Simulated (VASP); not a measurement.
A run of VASP 6.6.1 is set up as follows.

The input INCAR:

```
SYSTEM = Ga16NO23
ALGO     = Normal         ! electronic algorithm
EDIFF    = 1E-6           ! SCF threshold, eV
ENCUT    = 520            ! plane-wave cutoff, eV
GGA      = PE             ! functional
ISIF     = 2              ! what is computed and relaxed
ISMEAR   = 0              ! smearing method
ISPIN    = 2              ! spin polarisation
LASPH    = .TRUE.         ! aspherical terms in the spheres
LCHARG   = .FALSE.        ! write CHGCAR
LORBIT   = 11             ! projections on sites
LREAL    = Auto         
LWAVE    = .FALSE.        ! write WAVECAR
MAGMOM   = 0 0 0 0 0 0 0 0 0 0 0 0 0 0 0 0 0 0 0.01 0.06 0 0.01 0.01 0 0.01 0 0 0.01 0.01 0.01 0.01 0.08 0 0 0 0 0 0 0.01 0.61 ! initial moments
NBANDS   = 206            ! bands
NELM     = 150            ! most SCF steps
NUPDOWN  = 1.0            ! fixed moment
PREC     = Accurate       ! precision mode
SIGMA    = 0.01           ! smearing width, eV
```

KPOINTS

```
Automatic mesh
0
Gamma
  1 1 1
  0.25 0.25 0.25
```

POSCAR

```
Ga16NO23
1.0
    2.5289754451      1.4601046709      4.5413080054
   -5.0579508901      2.9202093417      9.0826160107
    0.0000000000     -5.8404185822      9.0826160433
Ga O N
16 23 1
Direct
    0.8559383918      0.4221975504      0.4337479926
    0.6547146450      0.3244053651      0.3166399497
    0.1449997524      0.0729576102      0.0716192370
    0.3604039199      0.1760130817      0.1782259223
    0.8574912503      0.4278741466      0.9269789376
    0.6457133408      0.3209743365      0.8236035624
    0.1486032757      0.0681099839      0.5754337804
    0.3597235132      0.1792923166      0.6774182958
    0.8551711682      0.9294913311      0.4270868166
    0.6420603623      0.8213855011      0.3243424065
    0.1448546718      0.5702241662      0.0735179002
    0.3556019126      0.6815787392      0.1752100124
    0.8562942060      0.9274283795      0.9293573113
    0.6454638849      0.8226880099      0.8221768170
    0.1388074670      0.5748570802      0.5727845588
    0.3558622798      0.6766327686      0.6795011000
    0.7518413082      0.2225547363      0.0262550720
    0.4471048632      0.0280432926      0.3761022958
    0.0604620720      0.3720155087      0.2233348493
    0.2571911985      0.2809150096      0.4731932302
    0.9483034248      0.1254852830      0.2763254218
    0.5545007130      0.4735037202      0.1220999668
    0.7598073021      0.2203399927      0.5286788221
    0.4486824937      0.0267673575      0.8750500356
    0.0545129021      0.3746911931      0.7256466044
    0.2508207006      0.2759053476      0.9739892443
    0.9503270033      0.1241828349      0.7771565085
    0.5562646825      0.4727867420      0.6279130538
    0.7531872724      0.7243153559      0.0245173342
    0.0477336881      0.8775481023      0.2225888972
    0.2461813067      0.7792398345      0.4747168293
    0.9297542578      0.6233576673      0.2787455316
    0.5523469923      0.9727982892      0.1263549209
    0.7433190365      0.7264936289      0.5273931241
    0.4457873523      0.5263517786      0.8759899370
    0.0548496550      0.8735235169      0.7255998798
    0.2503926980      0.7762138120      0.9758053005
    0.9459844933      0.6257810399      0.7757935628
    0.5541947102      0.9747218977      0.6250848230
    0.4356364952      0.5299552069      0.3750813590
```

Potentials or basis: VASP PAW PBE potentials, release 64 (Ga_d, O, N).

The run is started by

```console
$ cat potpaw_PBE.64/Ga_d/POTCAR potpaw_PBE.64/O/POTCAR potpaw_PBE.64/N/POTCAR > POTCAR
$ mpirun -np 1 vasp_std > vasp.out
```

(1) What does it give for the pressure?

(2) What does it give for the largest force?

Results:

(1) 1.9 GPa.

(2) 0.074 eV/Å.

Caveat: the k points lie up to 1.17 Å⁻¹ apart, too coarse for converged energies, forces and pressures; the total moment is fixed, so each spin has its own Fermi level and the state may be an excited one.

The PBE single point behind this (40 atoms in its input) took 8.6 min on one MPI rank of Intel Xeon Platinum 8259CL (Skylake/Cascade Lake). The host was shared, so the time is rough.
